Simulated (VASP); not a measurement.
A run of VASP 6.6.1 is set up as follows.

Contents of POSCAR:

```
Ru
1.0
    2.7058000000      0.0000000000      0.0000000000
   -1.3529000000      2.3432915376      0.0000000000
    0.0000000000      0.0000000000      4.2819000000
Ru
2
Direct
    0.6666666667      0.3333333333      0.7500000000
    0.3333333333      0.6666666667      0.2500000000
```

Contents of INCAR.step1:

```
SYSTEM = Ru
PREC = Accurate
ENCUT = 420
EDIFF = 1E-5
ISMEAR = -1
SIGMA = 0.05
LREAL = .False.
LASPH = .True.
NELM = 120
ALGO = Normal
ISIF = 2
LWAVE = .True.
LCHARG = .False.
GGA = PE
NBANDS = 23
GGA_COMPAT = .False.
```

INCAR.step2

```
SYSTEM = Ru
PREC = Accurate
ENCUT = 420
EDIFF = 1E-6
ISMEAR = -1
SIGMA = 0.05
LREAL = .False.
LASPH = .True.
NELM = 120
ALGO = Normal
ISIF = 2
LWAVE = .False.
LCHARG = .False.
GGA = B3
LHFCALC = .True.
AEXX = 0.2
AGGAX = 0.72
AGGAC = 0.81
ALDAC = 0.19
PRECFOCK = Normal
ISTART = 1
NBANDS = 23
GGA_COMPAT = .False.
```

Contents of KPOINTS:

```
Automatic mesh
0
Gamma
  6 6 3
  0 0 0
```

Potentials or basis: VASP PAW PBE potentials, release 64 (Ru_sv).

Run with:

```bash
$ cat potpaw_PBE.64/Ru_sv/POTCAR > POTCAR
$ cp INCAR.step1 INCAR
$ mpirun -np 1 vasp_std > vasp.out
$ cp INCAR.step2 INCAR
$ mpirun -np 1 vasp_std > vasp.out
```

**Question.** What does it give for the pressure?

**Answer.** 5.0 GPa.

**Question.** What does it give for the band gap on the k mesh?

**Answer.** Zero (bands 16 and 17 overlap by 4.23 eV).

Stress tensor (GPa, compression positive):
```
 7.86  0.00  0.00
 0.00  7.86  0.00
 0.00  0.00 -0.71
```

Caveat: the k points lie up to 0.49 Å⁻¹ apart, too coarse for converged energies and pressures of a metal; the PAW data sets were made with another functional, which shifts forces and pressure a little.

Cost: the B3LYP single point behind this (2 atoms in its input) took 10 min of wall time on one MPI rank of Intel Xeon 6975P-C (Granite Rapids). The host was shared with other jobs, which can slow a run.
